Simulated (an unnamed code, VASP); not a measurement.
# Al3C: VASP beside the unnamed code

```xyz
8
Lattice="4.4678 0.0000 0.0000 -2.2339 3.8692 0.0000 0.0000 0.0000 6.6801" Properties=species:S:1:pos:R:3 pbc="T T T"
Al    0.0000    0.0000    1.6700
Al    0.0000    0.0000    5.0101
Al    0.0000    2.5795    3.6646
Al    2.2339    1.2897    0.3245
Al    0.0000    2.5795    6.3556
Al    2.2339    1.2897    3.0155
C     0.0000    2.5795    1.6700
C     2.2339    1.2897    5.0101
```

Alike in both runs: functional PBE; k mesh 12 × 12 × 6; occupations gaussian, width 0.1 eV; no spin polarisation.

The unnamed code relaxed the structure, and its values are those at the end. VASP's run is a single point on that final structure, the one shown.

|  | VASP | unnamed code |
| --- | --- | --- |
| version | VASP 6.6.1 | unnamed code |
| potentials or method | VASP PAW PBE potentials, release 64 (Al, C), cutoff 600 eV | scalar-relativistic, plane waves, PAW |
| valence electrons in the cell | 26 | 26 |

```csv
,VASP,unnamed code,unnamed code less VASP
gap on the k mesh at the Fermi level (eV),none,none,-
pressure (GPa),0.0,0.0,+0.05
```

A gap of «none» marks a metal or a gap that the smearing closes.

Run times:

- unnamed code: 106 s of wall time on 1 thread of an Arm Neoverse V1, started by `dft run input.yaml --threads 1 --pin off --max-ram 2560MiB --backend cpu --events-out ev --progress --plain --runs-dir out`.

Each time is that of a single run on a host shared with other jobs, which can slow it. The unnamed code's time covers its whole relaxation, of 9 steps. The unnamed code was a development build.
